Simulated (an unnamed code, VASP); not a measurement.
HfIn4SiO6 in VASP and in the unnamed code

The input POSCAR:

```
HfIn4SiO6
1.0
    3.2302300000     -5.5776800000     -0.0247000000
    3.2302300000      5.5776800000     -0.0247000000
   -1.4906800000      0.0000000000      6.3203000000
Hf In Si O
1 4 1 6
Direct
    0.1017800000      0.1017800000      0.0091200000
    0.7922200000      0.4820400000      0.0081800000
    0.4820400000      0.7922200000      0.0081800000
    0.5447200000      0.2198300000      0.4839800000
    0.2198300000      0.5447200000      0.4839800000
    0.8543300000      0.8543300000      0.4452300000
    0.8350000000      0.5882200000      0.3810400000
    0.5882200000      0.8350000000      0.3810400000
    0.0289900000      0.0289900000      0.2950000000
    0.9792000000      0.9792000000      0.6955500000
    0.4285200000      0.1451400000      0.0743500000
    0.1451400000      0.4285200000      0.0743500000
```

Contents of INCAR.step1:

```
PREC = Accurate
ENCUT = 520
EDIFF = 1E-5
ISMEAR = -1
SIGMA = 0.05
LREAL = F
LASPH = T
NELM = 100
ALGO = Normal
ISIF = 2
LWAVE = T
LCHARG = F
GGA = PE
NBANDS = 63
KPAR = 2
```

File INCAR.step2:

```
PREC = Accurate
ENCUT = 520
EDIFF = 1E-6
ISMEAR = -1
SIGMA = 0.05
LREAL = F
LASPH = T
NELM = 100
ALGO = Normal
ISIF = 2
LWAVE = F
LCHARG = F
METAGGA = R2SCAN
LHFCALC = T
AEXX = 0.1
LMIXTAU = T
PRECFOCK = Fast
ISTART = 1
NBANDS = 63
KPAR = 2
```

KPOINTS

```
regular mesh
0
Gamma
  2 2 2
```

input.yaml

```yaml
crystal:
  lattice:
    - [3.23023, -5.57768, -0.0247]
    - [3.23023, 5.57768, -0.0247]
    - [-1.49068, 0.0, 6.3203]
  atoms:
    - { symbol: Hf, position: [0.10178, 0.10178, 0.00912] }
    - { symbol: In, position: [0.79222, 0.48204, 0.00818] }
    - { symbol: In, position: [0.48204, 0.79222, 0.00818] }
    - { symbol: In, position: [0.54472, 0.21983, 0.48398] }
    - { symbol: In, position: [0.21983, 0.54472, 0.48398] }
    - { symbol: Si, position: [0.85433, 0.85433, 0.44523] }
    - { symbol: O, position: [0.835, 0.58822, 0.38104] }
    - { symbol: O, position: [0.58822, 0.835, 0.38104] }
    - { symbol: O, position: [0.02899, 0.02899, 0.295] }
    - { symbol: O, position: [0.9792, 0.9792, 0.69555] }
    - { symbol: O, position: [0.42852, 0.14514, 0.07435] }
    - { symbol: O, position: [0.14514, 0.42852, 0.07435] }
hamiltonian:
  xc: r2scanh
  pseudopotentials: { kind: paw }
kpoints:
  mp_grid: { grid: [2, 2, 2] }
scf:
  occupations: { method: fermi_dirac, width: 0.05 }
output:
  forces: true
  stress: true
  eigenvalues: true
  write_density: true
  write_potential: true
  elf: true
  volumetric_format: npy
```

Alike in both runs: task single point; functional r2SCANh; k mesh 2 × 2 × 2; occupations fermi-dirac, width 0.05 eV; no spin polarisation.

|  | VASP | unnamed code |
| --- | --- | --- |
| version | VASP 6.6.1 | unnamed code |
| potentials or method | VASP PAW PBE potentials, release 64 (Hf_pv, In_d, Si, O) | unnamed-code PAW |
| plane-wave cutoff (eV) | 520 | 500 |
| valence electrons in the cell | 102 | 118 |

VASP gave:

```
gap on the k mesh at the Fermi level (eV)                     : 1.67
least direct gap on the mesh (eV)                             : 1.99
pressure (GPa)                                                : -4.3
traceless stress, the component that is largest in VASP (GPa) : 0.44
rms of the force components (eV/Å)                            : 0.144
```

Q: Which values does the unnamed code return?

A: gap on the k mesh at the Fermi level (eV): 1.66; least direct gap on the mesh (eV): 1.98; pressure (GPa): -3.9; traceless stress, the component that is largest in VASP (GPa): 0.38; rms of the force components (eV/Å): 0.162.

VASP's potentials were made for PBE, not for r2SCANh. Atom by atom the forces differ by 0.075 eV/Å (rms over components). The functional is the same, so the differences come from potentials, cutoffs and numerics. VASP's potentials hold 102 valence electrons a cell and the unnamed code's 118, so a difference there can come from the potentials and not from the codes.

The k mesh is coarse, so the values compare programs but aren't converged. Spin-orbit coupling is off throughout.

How long it took:

- unnamed code: 28 s of wall time on 8 threads of an Arm Neoverse V2, started by `dft run input.yaml --threads 8 --pin off --max-ram 20480MiB --backend cpu --events-out ev --progress --plain --runs-dir out`.

Each run was timed once on a shared host, so it is rough. A time includes anything else that the run computed. The unnamed code was a development build. These times show the scale of the cost.
